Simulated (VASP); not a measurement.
# GaO4 (Pm-3m) in VASP: relaxation of cell and atoms with PBE

Aim: the relaxation of cell and atoms of GaO4 with PBE.

Program: VASP 6.6.1. These are calculated values, not measurements. Logs are shortened: lines on timing, memory, paths and dates and some standing lists are left out, and cuts for length are marked.

## Step 1: The cell of the first run

The structure is cubic, space group Pm-3m (No. 221). Conventional cell: a = 3.903 Å, b = 3.903 Å, c = 3.903 Å, α = 90.00°, β = 90.00°, γ = 90.00°. Ga (site symmetry m-3m) has 6 O at 1.95 Å within 2.6 Å. Within 3.6 Å of O (site symmetry m-3m) lie 12 O at 2.76 Å and 8 Ga at 3.38 Å. O (site symmetry 4/mmm) has 2 Ga at 1.95 Å within 2.6 Å.

The cell was generated, and may not be a known phase.

## Step 2: Relaxation of cell and atoms, PBE, collinear spin, ferromagnetic start

INCAR reads:

```
SYSTEM = GaO4
  PREC = Accurate
  ENCUT = 600
  EDIFF = 1E-6
  ISMEAR = 0
  SIGMA = 0.1
  LREAL = .FALSE.
  LASPH = .TRUE.
  NELM = 150
  ALGO = Normal
  ISIF = 3
  LWAVE = .FALSE.
  LCHARG = .FALSE.
  ISPIN = 2
  MAGMOM = 0 1.29 1.29 1.29 1.29
  LORBIT = 11
  GGA = PE
  IBRION = 2
  NSW = 100
  EDIFFG = -0.01
```

KPOINTS reads:

```
Automatic mesh
0
G
  10 10 10
  0 0 0
```

POSCAR reads:

```
GaO4
1.0
    3.9033194535      0.0000000000      0.0000000000
    0.0000000000      3.9033194535      0.0000000000
    0.0000000000      0.0000000000      3.9033194535
Ga O
1 4
Direct
    0.0000000000      0.0000000000      0.0000000000
    0.5000000000      0.5000000000      0.5000000000
    0.5000000000      0.0000000000      0.0000000000
    0.0000000000      0.5000000000      0.0000000000
    0.0000000000      0.0000000000      0.5000000000
```

Potentials or basis: VASP PAW PBE potentials, release 64 (Ga_d, O).

The run is started by

```sh
$ cat potpaw_PBE.64/Ga_d/POTCAR potpaw_PBE.64/O/POTCAR > POTCAR
$ mpirun -np 1 vasp_std > vasp.out
```

OUTCAR:

```text
SYSTEM = GaO4
   PREC = Accurate
   ENCUT = 600
   EDIFF = 1E-6
   ISMEAR = 0
   LREAL = .FALSE.
   LASPH = .TRUE.
   NELM = 150
   ISIF = 3
   ISPIN = 2
   LORBIT = 11
   GGA = PE
   IBRION = 2
   NSW = 100
   EDIFFG = -0.01

 ion  position               nearest neighbor table
   1  0.000  0.000  0.000-   3 1.95   4 1.95   5 1.95   5 1.95   4 1.95   3 1.95
   2  0.500  0.500  0.500-
   3  0.500  0.000  0.000-   1 1.95   1 1.95
   4  0.000  0.500  0.000-   1 1.95   1 1.95
   5  0.000  0.000  0.500-   1 1.95   1 1.95

  LATTYP: Found a simple cubic cell.
 ALAT       =     3.9033194535

  Lattice vectors:

 A1 = (   3.9033194535,   0.0000000000,   0.0000000000)
 A2 = (   0.0000000000,   3.9033194535,   0.0000000000)
 A3 = (   0.0000000000,   0.0000000000,   3.9033194535)

Analysis of symmetry for initial positions (statically):
=====================================================================
 Subroutine PRICEL returns:
 Original cell was already a primitive cell.

 Routine SETGRP: Setting up the symmetry group for a
 simple cubic supercell.

 Subroutine GETGRP returns: Found 48 space group operations
 (whereof 48 operations were pure point group operations)
 out of a pool of 48 trial point group operations.

The static configuration has the point symmetry O_h .

Analysis of symmetry for dynamics (positions and initial velocities):
=====================================================================
 Subroutine PRICEL returns:
 Original cell was already a primitive cell.

 Routine SETGRP: Setting up the symmetry group for a
 simple cubic supercell.

 Subroutine GETGRP returns: Found 48 space group operations
 (whereof 48 operations were pure point group operations)
 out of a pool of 48 trial point group operations.

The dynamic configuration has the point symmetry O_h .

Analysis of structural, dynamic, and magnetic symmetry:
=====================================================================
 Subroutine PRICEL returns:
 Original cell was already a primitive cell.

 Routine SETGRP: Setting up the symmetry group for a
 simple cubic supercell.

 Subroutine GETGRP returns: Found 48 space group operations
 (whereof 48 operations were pure point group operations)
 out of a pool of 48 trial point group operations.

The overall configuration has the point symmetry O_h .

 Subroutine INISYM returns: Found 48 space group operations
 (whereof 48 operations are pure point group operations),
 and found     1 'primitive' translations

----------------------------------------------------------------------------------------

                                     Primitive cell

  volume of cell :      59.4706

  direct lattice vectors                    reciprocal lattice vectors
     3.903319453  0.000000000  0.000000000     0.256192200  0.000000000  0.000000000
     0.000000000  3.903319453  0.000000000     0.000000000  0.256192200  0.000000000
     0.000000000  0.000000000  3.903319453     0.000000000  0.000000000  0.256192200

  length of vectors
     3.903319453  3.903319453  3.903319453     0.256192200  0.256192200  0.256192200

  position of ions in fractional coordinates (direct lattice)
     0.000000000  0.000000000  0.000000000
     0.500000000  0.500000000  0.500000000
     0.500000000  0.000000000  0.000000000
     0.000000000  0.500000000  0.000000000
     0.000000000  0.000000000  0.500000000

  ion indices of the primitive-cell ions
   primitive index   ion index
                 1           1
                 2           2
                 3           3
                 4           4
                 5           5

----------------------------------------------------------------------------------------

 KPOINTS: Automatic mesh

Automatic generation of k-mesh.
 Grid dimensions read from file:
 generate k-points for:   10   10   10

 Generating k-lattice:

  Cartesian coordinates                     Fractional coordinates (reciprocal lattice)
     0.025619220  0.000000000  0.000000000     0.100000000  0.000000000  0.000000000
     0.000000000  0.025619220  0.000000000     0.000000000  0.100000000  0.000000000
     0.000000000  0.000000000  0.025619220     0.000000000  0.000000000  0.100000000

  Length of vectors
     0.025619220  0.025619220  0.025619220

  Shift w.r.t. Gamma in fractional coordinates (k-lattice)
[... 60 lines left out ...]
   POTIM  = 0.5000    time-step for ionic-motion
   TEBEG  =    0.0;   TEEND  =   0.0 temperature during run
   PSTRESS=    0.0 pullay stress
   NELECT =      37.0000    total number of electrons
   NUPDOWN=      -1.0000    fix difference up-down
   EMIN   =  10.00;   EMAX   =-10.00  energy-range for DOS
   EFERMI =   0.00;   METHOD = LEGACY
   ISMEAR =     0;   SIGMA  =   0.10  broadening in eV -4-tet -1-fermi 0-gaus
   EFERMI_NEDOS =   21; number of points for ismear=-14 and -15
   IALGO  =     38    algorithm
   IMIX   =      4    mixing-type and parameters
     AMIX     =   0.40;   BMIX     =  1.00
     AMIX_MAG =   1.60;   BMIX_MAG =  1.00
  volume/ion in A,a.u.               =      11.89        80.27
  Fermi-wavevector in a.u.,A,eV,Ry     =   1.397573  2.641031 26.575057  1.953212
  Thomas-Fermi vector in A             =   2.520816
   LORBIT       =     11    0 simple, 1 ext, 2 COOP (PROOUT), +10 PAW based schemes
   GGA     = PE    functional components
   LHFCALC =     F    Hartree Fock is set to
   AEXX    =    0.0000 exact exchange contribution
   IVDW    =     0    specifies the selected vdW correction
   LEPSILON=     F    determine dielectric tensor
   LRPA    =     F    only Hartree local field effects (RPA)
 conjugate gradient relaxation of ions
 spin polarized calculation
 Gauss-broadening in eV      SIGMA  =   0.10
  energy-cutoff  :      600.00
  volume of cell :       59.47
 maximum number of plane-waves:      2008
 NGX is ok and might be reduce to    32

--------------------------------------- Ionic step        1  -------------------------------------------

 number of electron      36.9999962 magnetization       4.9999707

 Free energy of the ion-electron system (eV)
  ---------------------------------------------------
  ext. energy  EPLUGINS =         0.00000000
  ---------------------------------------------------
  free energy    TOTEN  =       -21.11755966 eV

  energy without entropy =      -21.09894462  energy(sigma->0) =      -21.10825214

------------------------ aborting loop because EDIFF is reached ----------------------------------------

  FORCE on cell =-STRESS in cart. coord.  units (eV):
  Direction    XX          YY          ZZ          XY          YZ          ZX
  --------------------------------------------------------------------------------------
  -------------------------------------------------------------------------------------
  Total       -0.0581472     -0.0581472     -0.0581472     -0.0000000      0.0000000      0.0000000
  in kB       -1.5665251     -1.5665251     -1.5665251     -0.0000000      0.0000000      0.0000000
  external PRESSURE =      -1.5665251 kB  Pullay stress =       0.0000000 kB

 VOLUME and BASIS-vectors are now :
 -----------------------------------------------------------------------------
  energy-cutoff  :      600.00
  volume of cell :       59.47
      direct lattice vectors                 reciprocal lattice vectors
     3.903319453  0.000000000  0.000000000     0.256192200  0.000000000  0.000000000
     0.000000000  3.903319453  0.000000000     0.000000000  0.256192200  0.000000000
     0.000000000  0.000000000  3.903319453     0.000000000  0.000000000  0.256192200

 POSITION                                       TOTAL-FORCE (eV/Angst)
 -----------------------------------------------------------------------------------
      0.00000      0.00000      0.00000         0.000000      0.000000      0.000000
      1.95166      1.95166      1.95166         0.000000      0.000000      0.000000
      1.95166      0.00000      0.00000         0.000000      0.000000      0.000000
      0.00000      1.95166      0.00000         0.000000      0.000000      0.000000
      0.00000      0.00000      1.95166         0.000000      0.000000      0.000000
 -----------------------------------------------------------------------------------
    total drift:                                0.000000      0.000000     -0.000000

  FREE ENERGIE OF THE ION-ELECTRON SYSTEM (eV)
  ---------------------------------------------------
  free  energy   TOTEN  =       -21.1175596588 eV

  energy  without entropy=      -21.0989446208  energy(sigma->0) =      -21.10825214

--------------------------------------- Ionic step        2  -------------------------------------------

 number of electron      36.9999963 magnetization       4.9999984

 Free energy of the ion-electron system (eV)
  ---------------------------------------------------
  ext. energy  EPLUGINS =         0.00000000
  ---------------------------------------------------
  free energy    TOTEN  =       -21.11758950 eV

  energy without entropy =      -21.09899603  energy(sigma->0) =      -21.10829276

 E-fermi :   0.5331     XC(G=0): -10.2720

 val. band max:        0.5227473323   @ k =   0.2000   0.1000   0.1000
 cond. band min:       0.5364690051   @ k =   0.5000   0.1000   0.0000
 fundamental gap:      0.0137216728
 Fermi energy:         0.5331283969

 spin component 1

 k-point     1 :       0.0000    0.0000    0.0000
  band No.  band energies     occupation
      1     -18.7435      1.00000
      2     -17.1798      1.00000
      3     -17.0722      1.00000
      4     -17.0722      1.00000
      5     -11.8420      1.00000
      6     -11.8420      1.00000
[... 661 lines left out ...]
     24      13.4813      0.00000
     25      14.4850      0.00000

 [... further k-points ...]

 spin component 2

 k-point     1 :       0.0000    0.0000    0.0000
  band No.  band energies     occupation
      1     -17.1590      1.00000
      2     -15.6465      1.00000
      3     -15.6465      1.00000
      4     -13.9646      1.00000
      5     -11.8499      1.00000
      6     -11.8499      1.00000
[... 661 lines left out ...]
     24      14.2106      0.00000
     25      14.9774      0.00000

 [... further k-points ...]

------------------------ aborting loop because EDIFF is reached ----------------------------------------

  FORCE on cell =-STRESS in cart. coord.  units (eV):
  Direction    XX          YY          ZZ          XY          YZ          ZX
  --------------------------------------------------------------------------------------
  -------------------------------------------------------------------------------------
  Total        0.0354635      0.0354635      0.0354635      0.0000000      0.0000000     -0.0000000
  in kB        0.9570197      0.9570197      0.9570197      0.0000000      0.0000000     -0.0000000
  external PRESSURE =       0.9570197 kB  Pullay stress =       0.0000000 kB

 VOLUME and BASIS-vectors are now :
 -----------------------------------------------------------------------------
  energy-cutoff  :      600.00
  volume of cell :       59.37
      direct lattice vectors                 reciprocal lattice vectors
     3.901129553 -0.000000000  0.000000000     0.256336014  0.000000000 -0.000000000
    -0.000000000  3.901129553 -0.000000000     0.000000000  0.256336014 -0.000000000
     0.000000000  0.000000000  3.901129553     0.000000000  0.000000000  0.256336014

 POSITION                                       TOTAL-FORCE (eV/Angst)
 -----------------------------------------------------------------------------------
      0.00000      0.00000      0.00000         0.000000      0.000000      0.000000
      1.95056      1.95056      1.95056        -0.000000      0.000000      0.000000
      1.95056     -0.00000      0.00000         0.000000      0.000000      0.000000
     -0.00000      1.95056     -0.00000         0.000000      0.000000      0.000000
      0.00000      0.00000      1.95056         0.000000      0.000000      0.000000
 -----------------------------------------------------------------------------------
    total drift:                                0.000000      0.000000     -0.000000

  FREE ENERGIE OF THE ION-ELECTRON SYSTEM (eV)
  ---------------------------------------------------
  free  energy   TOTEN  =       -21.1175894997 eV

  energy  without entropy=      -21.0989960269  energy(sigma->0) =      -21.10829276

 reached required accuracy - stopping structural energy minimisation

 total charge

# of ion       s       p       d       tot
------------------------------------------
    1        0.636   0.739  10.295  11.670
    2        1.631   2.905   0.000   4.537
    3        1.590   3.237   0.000   4.827
    4        1.590   3.237   0.000   4.827
    5        1.590   3.237   0.000   4.827
--------------------------------------------------
tot          7.037  13.356  10.295  30.688

 magnetization (x)

# of ion       s       p       d       tot
------------------------------------------
    1       -0.024  -0.037  -0.000  -0.062
    2        0.016   1.627   0.000   1.642
    3        0.011   0.854   0.000   0.865
    4        0.011   0.854   0.000   0.865
    5        0.011   0.854   0.000   0.865
--------------------------------------------------
tot          0.025   4.152  -0.000   4.176
```

It took 4.6 min on 1 thread of AMD EPYC 7R43 (Zen 3), shared host; peak memory 0.26 GiB.

Results:

```
Free energy                                           : -21.1176 eV
Relaxed volume                                        : 11.87 Å³/atom
Relaxed cell                                          : a = 3.901 Å, b = 3.901 Å, c = 3.901 Å, α = 90.00°, β = 90.00°, γ = 90.00°
Space group after relaxing (to 0.1 Å)                 : Pm-3m (No. 221)
Energy gained by relaxing                             : 0.0 meV/atom
Ionic steps                                           : 2
Pressure after relaxing                               : 0.1 GPa
Band gap on the k mesh                                : zero (filled and empty bands overlap)
Net moment                                            : 5.00 μB per cell
Site moments                                          : Ga -0.06; O +1.64, +0.86 (each value once) μB
Valence electrons inside the program's atomic spheres : Ga 11.67; O 4.54, 4.83 (each value once)
```

Final structure:
```
Ga O
1.0
     3.90113    0.00000    0.00000
     0.00000    3.90113    0.00000
     0.00000    0.00000    3.90113
Ga O
1 4
Direct
  0.00000 0.00000 0.00000
  0.50000 0.50000 0.50000
  0.50000 0.00000 0.00000
  0.00000 0.50000 0.00000
  0.00000 0.00000 0.50000
```
